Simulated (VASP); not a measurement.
## AcS: single point with PBE

The system is AcS.

```xyz
2
Lattice="0.0000 3.0455 3.0455 3.0455 0.0000 3.0455 3.0455 3.0455 0.0000" Properties=species:S:1:pos:R:3 pbc="T T T"
Ac    3.0455    3.0455    3.0455
S     0.0000    0.0000    0.0000
```

* Program: VASP 6.6.1
* Task: single point
* Functional: PBE
* Potentials or basis: VASP PAW PBE potentials, release 64 (Ac, S)
* Cutoff: 520 eV
* k mesh: 10 × 10 × 10
* Occupations: gaussian, width 0.05 eV
* Spin: no spin polarisation
* Dipole correction: no
* k mesh for the DOS: 15 × 15 × 15
* Occupations for the DOS: tetrahedron
* Further INCAR settings: ALGO = Normal; EDIFF = 1e-06; NBANDS = 16

- Valence electrons inside the program's atomic spheres: Ac 8.31; S 3.75

Levels at points of the mesh, in eV from the Fermi level:
```tsv
k point	band 5	band 6	band 7	band 8	band 9	band 10	band 11	band 12
(0.00, 0.00, 0.00)	-14.11	-3.60	-3.60	-3.60	0.05	0.25	0.25	0.25
```

Wall time 2.7 min on 1 thread of AMD EPYC 7R43 64-Core Processor (Zen 3), on a shared host, peak memory 0.23 GiB.

Caveat: spin-orbit coupling is left out, which moves the levels of the heavy elements; an odd number of electrons without spin polarisation forces a metal; a magnetic or distorted state may lie lower.
